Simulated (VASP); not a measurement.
A run of VASP 6.6.1:

Contents of INCAR:

```
SYSTEM = W3S8
PREC = Accurate
ENCUT = 520
EDIFF = 1E-6
ISMEAR = 0
SIGMA = 0.01
LREAL = .False.
LASPH = .True.
NELM = 80
ALGO = Normal
ISIF = 2
LWAVE = .False.
LCHARG = .False.
GGA = PE
IBRION = 2
NSW = 65
EDIFFG = -0.025
```

File KPOINTS:

```
regular mesh
0
Gamma
  3 3 3
  0 0 0
```

File POSCAR:

```
W3S8
1.0
    3.1877473365     -5.5213403485      0.0000000000
    6.3754946730      0.0000000000      0.0000000000
    3.1877473365     -1.8404467828      7.4744489262
W S
3 8
Direct
    0.9919617566      1.0140330223      0.0020434646
    0.5140330223      0.4919617566      0.0020434646
    0.9919617566      0.4919617566      0.0020434646
    0.0982338929      0.5982338929      0.2052983212
    0.5985293198      0.5908667348      0.2120746256
    0.0908667348      0.0985293198      0.2120746256
    0.5985293198      0.0985293198      0.2120746256
    0.2337381718      0.7337381718      0.7987854847
    0.7385744812      0.7308745122      0.7919765253
    0.2308745122      0.2385744812      0.7919765253
    0.7385744812      0.2385744812      0.7919765253
```

Potentials or basis: VASP PAW PBE potentials, release 64 (W_sv, S).

Launch:

```console
$ cat potpaw_PBE.64/W_sv/POTCAR potpaw_PBE.64/S/POTCAR > POTCAR
$ mpirun -np 1 vasp_std > vasp.out
```

Hardware: 1 thread of Oxide Virtual Turin-like Processor, on a shared host.

Question: Estimate the wall time of this run.

Answer: Wall time 6.6 min on 1 thread of Oxide Virtual Turin-like Processor, with other jobs on the host, peak memory 0.4 GiB. Counts: scf iterations 39, k points 6, ion steps 4.
